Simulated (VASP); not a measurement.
# Si3O (R-3c) in VASP: a series of runs

Runs on Si3O. Level: PBE. Tasks: single point.

All numbers are computed with VASP 6.6.1; they aren't measurements. Logs are shortened: lines on timing, memory, paths and dates and some standing lists are left out, and cuts for length are marked.

**1. The cell of the first run**

Symmetry: R-3c, No. 167, trigonal system. Conventional cell: a = 5.520 Å, b = 5.520 Å, c = 11.751 Å, α = 90.00°, β = 90.00°, γ = 120.00°. Si (site symmetry 2) has 2 O at 2.26 Å and 8 Si at 2.53 to 2.82 Å within 3.0 Å. O (site symmetry -3) has 6 Si at 2.26 Å within 3.0 Å.

**2. Single point, PBE**

Input file INCAR:

```
SYSTEM = Si3O
ALGO     = Normal         ! electronic algorithm
EDIFF    = 1E-6           ! SCF threshold, eV
ENCUT    = 600            ! plane-wave cutoff, eV
GGA      = PE             ! functional
GGA_COMPAT= .False.      
ISIF     = 2              ! what is computed and relaxed
ISMEAR   = 0              ! smearing method
LASPH    = .True.         ! aspherical terms in the spheres
LCHARG   = .False.        ! write CHGCAR
LREAL    = .False.        ! projectors in reciprocal space
LWAVE    = .False.        ! write WAVECAR
NBANDS   = 28             ! bands
NELM     = 120            ! most SCF steps
PREC     = Accurate       ! precision mode
SIGMA    = 0.1            ! smearing width, eV
```

Input file KPOINTS:

```
k-points
0
Gamma
  6 6 6
  0 0 0
```

Input file POSCAR:

```
Si3O
1.0
    2.7601116173      1.5935511853      3.9169855172
   -2.7601116173      1.5935511853      3.9169855172
    0.0000000000     -3.1871023705      3.9169855172
Si O
6 2
Direct
    0.0204770762      0.4795229238      0.7500000000
    0.7500000000      0.0204770762      0.4795229238
    0.4795229238      0.7500000000      0.0204770762
    0.9795229238      0.5204770762      0.2500000000
    0.2500000000      0.9795229238      0.5204770762
    0.5204770762      0.2500000000      0.9795229238
    0.5000000000      0.5000000000      0.5000000000
    0.0000000000      0.0000000000      0.0000000000
```

Potentials or basis: VASP PAW PBE potentials, release 64 (Si, O).

Command:

```bash
> cat potpaw_PBE.64/Si/POTCAR potpaw_PBE.64/O/POTCAR > POTCAR
> mpirun -np 1 vasp_std > vasp.out
```

OUTCAR:

```text
SYSTEM = Si3O
   EDIFF = 1E-6
   ENCUT = 600
   GGA = PE
   ISIF = 2
   ISMEAR = 0
   LASPH = .True.
   LREAL = .False.
   NELM = 120
   PREC = Accurate

 ion  position               nearest neighbor table
   1  0.020  0.480  0.750-   7 2.26   8 2.26   4 2.53   4 2.53   2 2.59   3 2.59   5 2.82   6 2.82
                             5 2.82   6 2.82
   2  0.750  0.020  0.480-   7 2.26   8 2.26   5 2.53   5 2.53   1 2.59   3 2.59   4 2.82   6 2.82
                             6 2.82   4 2.82
   3  0.480  0.750  0.020-   8 2.26   7 2.26   6 2.53   6 2.53   1 2.59   2 2.59   4 2.82   5 2.82
                             5 2.82   4 2.82
   4  0.980  0.520  0.250-   7 2.26   8 2.26   1 2.53   1 2.53   6 2.59   5 2.59   2 2.82   3 2.82
                             3 2.82   2 2.82
   5  0.250  0.980  0.520-   7 2.26   8 2.26   2 2.53   2 2.53   4 2.59   6 2.59   1 2.82   3 2.82
                             3 2.82   1 2.82
   6  0.520  0.250  0.980-   8 2.26   7 2.26   3 2.53   3 2.53   4 2.59   5 2.59   1 2.82   2 2.82
                             2 2.82   1 2.82
   7  0.500  0.500  0.500-   2 2.26   5 2.26   3 2.26   6 2.26   1 2.26   4 2.26
   8  0.000  0.000  0.000-   3 2.26   6 2.26   5 2.26   2 2.26   1 2.26   4 2.26

  LATTYP: Found a trigonal (rhomboedric) cell.
 ALAT       =     5.0497917840
 COS(alpha) =     0.4025021554

  Lattice vectors:

 A1 = (   2.7601116173,   1.5935511853,   3.9169855172)
 A2 = (  -2.7601116173,   1.5935511853,   3.9169855172)
 A3 = (   0.0000000000,  -3.1871023705,   3.9169855172)

Analysis of symmetry for initial positions (statically):
=====================================================================
 Subroutine PRICEL returns:
 Original cell was already a primitive cell.

 Routine SETGRP: Setting up the symmetry group for a
 trigonal (rhombohedral) supercell.

 Subroutine GETGRP returns: Found 12 space group operations
 (whereof  6 operations were pure point group operations)
 out of a pool of 12 trial point group operations.

The static configuration has the point symmetry S_6 .
 The point group associated with its full space group is D_3d.

Analysis of symmetry for dynamics (positions and initial velocities):
=====================================================================
 Subroutine PRICEL returns:
 Original cell was already a primitive cell.

 Routine SETGRP: Setting up the symmetry group for a
 trigonal (rhombohedral) supercell.

 Subroutine GETGRP returns: Found 12 space group operations
 (whereof  6 operations were pure point group operations)
 out of a pool of 12 trial point group operations.

The dynamic configuration has the point symmetry S_6 .
 The point group associated with its full space group is D_3d.

 Subroutine INISYM returns: Found 12 space group operations
 (whereof  6 operations are pure point group operations),
 and found     1 'primitive' translations

----------------------------------------------------------------------------------------

                                     Primitive cell

  volume of cell :     103.3703

  direct lattice vectors                    reciprocal lattice vectors
     2.760111617  1.593551185  3.916985517     0.181152094  0.104588210  0.085099455
    -2.760111617  1.593551185  3.916985517    -0.181152094  0.104588210  0.085099455
     0.000000000 -3.187102370  3.916985517     0.000000000 -0.209176421  0.085099455

  length of vectors
     5.049791784  5.049791784  5.049791784     0.225824472  0.225824472  0.225824472

  position of ions in fractional coordinates (direct lattice)
     0.020477076  0.479522924  0.750000000
     0.750000000  0.020477076  0.479522924
     0.479522924  0.750000000  0.020477076
     0.979522924  0.520477076  0.250000000
     0.250000000  0.979522924  0.520477076
     0.520477076  0.250000000  0.979522924
     0.500000000  0.500000000  0.500000000
     0.000000000  0.000000000  0.000000000

  ion indices of the primitive-cell ions
   primitive index   ion index
                 1           1
                 2           2
                 3           3
                 4           4
                 5           5
                 6           6
                 7           7
                 8           8

----------------------------------------------------------------------------------------

 KPOINTS: k-points

Automatic generation of k-mesh.
 Grid dimensions read from file:
 generate k-points for:    6    6    6

 Generating k-lattice:

  Cartesian coordinates                     Fractional coordinates (reciprocal lattice)
     0.030192016  0.017431368  0.014183243     0.166666667  0.000000000  0.000000000
    -0.030192016  0.017431368  0.014183243     0.000000000  0.166666667  0.000000000
     0.000000000 -0.034862737  0.014183243     0.000000000  0.000000000  0.166666667

  Length of vectors
     0.037637412  0.037637412  0.037637412

  Shift w.r.t. Gamma in fractional coordinates (k-lattice)
     0.000000000  0.000000000  0.000000000

 Subroutine IBZKPT returns following result:
 ===========================================

 Found     32 irreducible k-points:

 Following reciprocal coordinates:
            Coordinates               Weight
  0.000000  0.000000  0.000000      1.000000
  0.166667  0.000000  0.000000      6.000000
  0.333333  0.000000  0.000000      6.000000
  0.500000  0.000000  0.000000      3.000000
  0.166667  0.166667  0.000000      6.000000
  0.333333  0.166667  0.000000     12.000000
[... 16 lines left out ...]
  0.500000  0.500000  0.166667      6.000000
 -0.333333  0.500000  0.166667     12.000000
 [... further k-points ...]
   k-points           NKPTS =     32   k-points in BZ     NKDIM =     32   number of bands    NBANDS=     28
   number of dos      NEDOS =    301   number of ions     NIONS =      8
   total plane-waves  NPLWV =  64000
   dimension x,y,z NGX =    40 NGY =   40 NGZ =   40
   dimension x,y,z NGXF=    80 NGYF=   80 NGZF=   80
   ions per type =               6   2
   NGX,Y,Z   is equivalent  to a cutoff of  13.17, 13.17, 13.17 a.u.
   NGXF,Y,Z  is equivalent  to a cutoff of  26.34, 26.34, 26.34 a.u.
 SYSTEM =  Si3O
   PREC   = accura    normal or accurate (medium, high low for compatibility)
   ISTART =      0    job   : 0-new  1-cont  2-samecut
   ICHARG =      2    charge: 1-file 2-atom 10-const
   ISPIN  =      1    spin polarized calculation?
   LNONCOLLINEAR =      F non collinear calculations
   LSORBIT =      F    spin-orbit coupling
   LASPH  =      T    aspherical Exc in radial PAW
   ENCUT  =  600.0 eV  44.10 Ry    6.64 a.u.  10.09 10.09 10.09*2*pi/ulx,y,z
   NELM   =    120;   NELMIN=  2; NELMDL= -5     # of ELM steps
   EDIFF  = 0.1E-05   stopping-criterion for ELM
   LREAL  =      F    real-space projection
   EDIFFG = 0.1E-04   stopping-criterion for IOM
   NSW    =      0    number of steps for IOM
   IBRION =     -1    ionic relax: 0-MD 1-quasi-New 2-CG
   NFREE  =      0    steps in history (QN), initial steepest desc. (CG)
   ISIF   =      2    stress and relaxation
   ISYM   =      2    0-nonsym 1-usesym 2-fastsym
   POTIM  = 0.5000    time-step for ionic-motion
   TEBEG  =    0.0;   TEEND  =   0.0 temperature during run
   PSTRESS=    0.0 pullay stress
   NELECT =      36.0000    total number of electrons
   NUPDOWN=      -1.0000    fix difference up-down
   EMIN   =  10.00;   EMAX   =-10.00  energy-range for DOS
   EFERMI =   0.00;   METHOD = LEGACY
   ISMEAR =     0;   SIGMA  =   0.10  broadening in eV -4-tet -1-fermi 0-gaus
   EFERMI_NEDOS =   21; number of points for ismear=-14 and -15
   IALGO  =     38    algorithm
   IMIX   =      4    mixing-type and parameters
     AMIX     =   0.40;   BMIX     =  1.00
     AMIX_MAG =   1.60;   BMIX_MAG =  1.00
  volume/ion in A,a.u.               =      12.92        87.20
  Fermi-wavevector in a.u.,A,eV,Ry     =   1.151800  2.176586 18.050074  1.326643
  Thomas-Fermi vector in A             =   2.288455
   LORBIT       =      0    0 simple, 1 ext, 2 COOP (PROOUT), +10 PAW based schemes
   GGA     = PE    functional components
   LHFCALC =     F    Hartree Fock is set to
   AEXX    =    0.0000 exact exchange contribution
   IVDW    =     0    specifies the selected vdW correction
   LEPSILON=     F    determine dielectric tensor
   LRPA    =     F    only Hartree local field effects (RPA)
 non-spin polarized calculation
 Gauss-broadening in eV      SIGMA  =   0.10
  energy-cutoff  :      600.00
  volume of cell :      103.37
 maximum number of plane-waves:      3470
   NGX = 21   NGY = 21   NGZ = 21

 number of electron      35.9999998 magnetization

 Free energy of the ion-electron system (eV)
  ---------------------------------------------------
  ext. energy  EPLUGINS =         0.00000000
  ---------------------------------------------------
  free energy    TOTEN  =       -41.07827309 eV

  energy without entropy =      -41.06325355  energy(sigma->0) =      -41.07076332

 E-fermi :   9.4025     XC(G=0): -11.1825

 val. band max:        9.3900383040   @ k =   0.3333   0.0000   0.0000
 cond. band min:       9.4056306324   @ k =  -0.3333   0.3333   0.3333
 fundamental gap:      0.0155923285
 Fermi energy:         9.4024987742

 k-point     1 :       0.0000    0.0000    0.0000
  band No.  band energies     occupation
      1     -10.7582      2.00000
      2     -10.1715      2.00000
      3      -2.6328      2.00000
      4       0.6832      2.00000
      5       0.6832      2.00000
      6       1.6533      2.00000
[... 20 lines left out ...]
     27      15.9656      0.00000
     28      15.9656      0.00000

 k-point     2 :       0.1667    0.0000    0.0000
  band No.  band energies     occupation
      1     -10.7103      2.00000
      2     -10.2017      2.00000
      3      -2.6460      2.00000
      4      -0.2518      2.00000
      5       0.5518      2.00000
      6       1.4571      2.00000
[... 674 lines left out ...]
 k-point    24 :      -0.3333    0.5000    0.1667
  band No.  band energies     occupation
      1     -10.4459      2.00000
      2     -10.3551      2.00000
      3      -2.5838      2.00000
      4      -1.8411      2.00000
      5      -0.2321      2.00000
      6       0.4725      2.00000
[... 20 lines left out ...]
     27      14.0087      0.00000
     28      14.7650      0.00000

 [... further k-points ...]

------------------------ aborting loop because EDIFF is reached ----------------------------------------

  FORCE on cell =-STRESS in cart. coord.  units (eV):
  Direction    XX          YY          ZZ          XY          YZ          ZX
  --------------------------------------------------------------------------------------
  -------------------------------------------------------------------------------------
  Total        0.0768513      0.0768513     -0.1684963      0.0000000     -0.0000000      0.0000000
  in kB        1.1911485      1.1911485     -2.6115900      0.0000000     -0.0000000      0.0000000
  external PRESSURE =      -0.0764310 kB  Pullay stress =       0.0000000 kB

 VOLUME and BASIS-vectors are now :
 -----------------------------------------------------------------------------
  energy-cutoff  :      600.00
  volume of cell :      103.37
      direct lattice vectors                 reciprocal lattice vectors
     2.760111617  1.593551185  3.916985517     0.181152094  0.104588210  0.085099455
    -2.760111617  1.593551185  3.916985517    -0.181152094  0.104588210  0.085099455
     0.000000000 -3.187102370  3.916985517     0.000000000 -0.209176421  0.085099455

 POSITION                                       TOTAL-FORCE (eV/Angst)
 -----------------------------------------------------------------------------------
     -1.26702     -1.59355      4.89623        -0.011846      0.000000      0.000000
      2.01356     -0.30049      4.89623         0.005923     -0.010259     -0.000000
     -0.74655      1.89405      4.89623         0.005923      0.010259     -0.000000
      1.26702      1.59355      6.85472         0.011846      0.000000     -0.000000
     -2.01356      0.30049      6.85472        -0.005923      0.010259     -0.000000
      0.74655     -1.89405      6.85472        -0.005923     -0.010259     -0.000000
      0.00000      0.00000      5.87548        -0.000000      0.000000     -0.000000
      0.00000      0.00000      0.00000        -0.000000      0.000000     -0.000000
 -----------------------------------------------------------------------------------
    total drift:                               -0.000000      0.000000      0.000000

  FREE ENERGIE OF THE ION-ELECTRON SYSTEM (eV)
  ---------------------------------------------------
  free  energy   TOTEN  =       -41.0782730934 eV

  energy  without entropy=      -41.0632535508  energy(sigma->0) =      -41.07076332
```

Wall time 2.3 min (1 thread of AMD EPYC 9755, shared host); peak memory 0.23 GiB.

What came out:

* Free energy: -41.0783 eV
* Pressure: 0.0 GPa
* Largest force: 0.012 eV/Å
* Band gap on the k mesh: zero (bands 18 and 19 overlap by 1.13 eV)

Forces in eV/Å, atoms in the order of the input:
```
Si  -0.012  0.000  0.000
Si   0.006 -0.010  0.000
Si   0.006  0.010  0.000
Si   0.012  0.000  0.000
Si  -0.006  0.010  0.000
Si  -0.006 -0.010  0.000
O    0.000  0.000  0.000
O    0.000  0.000  0.000
```

[end of part 1 of 3]
